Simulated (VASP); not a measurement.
Input of a VASP 6.6.1 run:

INCAR

```
SYSTEM = PbS2
PREC = Accurate ; ENCUT = 520
EDIFF = 1E-7 ; ISMEAR = -1
SIGMA = 0.1 ; LREAL = .FALSE.
LASPH = .TRUE. ; NELM = 60
ALGO = Normal ; ISIF = 2
LWAVE = .FALSE. ; LCHARG = .FALSE.
NBANDS = 35
```

The input KPOINTS:

```
regular mesh
0
G
  6 6 6
  0 0 0
```

Contents of POSCAR:

```
PbS2
1.0
   -3.1548719385      3.1548719385      3.8747354033
    3.1548719385     -3.1548719385      3.8747354033
    3.1548719385      3.1548719385     -3.8747354033
Pb S
2 4
Direct
    0.7500000000      0.7500000000      0.0000000000
    0.2500000000      0.2500000000      0.0000000000
    0.1190319700      0.6190319700      0.7380639500
    0.8809680200      0.3809680300      0.2619360500
    0.6190319700      0.8809680200      0.5000000000
    0.3809680300      0.1190319700      0.5000000000
```

Potentials or basis: VASP PAW LDA potentials, release 64 (Pb_d, S).

Launch:

```sh
$ cat potpaw_LDA.64/Pb_d/POTCAR potpaw_LDA.64/S/POTCAR > POTCAR
$ mpirun -np 1 vasp_std > vasp.out
```

Task: Predict the pressure.

Result: -7.2 GPa.

Task: Predict the largest force.

Result: 0.387 eV/Å.

Stress tensor (GPa, compression positive):
```
-7.72  0.00  0.00
 0.00 -7.72  0.00
 0.00  0.00 -6.27
```

Caveat: the cell stands under tension.

Timing: the LDA single point behind this (6 atoms in its input) took 3.4 min of wall time on one MPI rank of Intel Xeon 8481C. The host was shared, so the time is rough.
